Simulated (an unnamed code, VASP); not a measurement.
**One calculation of Fe, two programs**

```
CELL_PARAMETERS angstrom
4.16523 0.00000 0.00000
-2.08261 3.60719 0.00000
0.00000 0.00000 2.37718
ATOMIC_POSITIONS crystal
Fe 0.00000 0.00000 0.00000
Fe 0.33333 0.66667 0.50000
Fe 0.66667 0.33333 0.50000
```

Alike in both runs: task single point; functional revPBE; k mesh 10 × 10 × 15; occupations fermi-dirac, width 0.05 eV; collinear spin.

```csv
,VASP,unnamed code
version,VASP 6.6.1,unnamed code
potentials or method,"VASP PAW PBE potentials, release 64 (Fe_sv)","plane waves (420 eV) with PAW, scalar-relativistic"
plane-wave cutoff (eV),690,420
valence electrons in the cell,48,48
```

```csv
,VASP,unnamed code,unnamed code less VASP
pressure (GPa),3.9,5.4,+1.48
"traceless stress, the component that is largest in VASP (GPa)",-0.79,-0.81,-0.021
net moment per atom (μB),2.49,2.49,-0.003
size of the moment on the site where the two differ most (μB),2.55,2.59,+0.037
```

VASP's potentials were made for PBE, not for revPBE. Site moments also hang on the region over which each program counts them. The functional is the same, so the differences come from potentials, cutoffs and numerics.

How long it took:

- unnamed code: 12 s of wall time on 2 threads of an Intel Xeon Platinum 8375C (Ice Lake), started by `dft run input.yaml --threads 2 --pin off --max-ram 5120MiB --backend cpu --events-out ev --progress --plain --runs-dir out`.

Each time is that of a single run on a shared host, so it is rough. A run may also have computed things that aren't shown. The unnamed code was a development build.
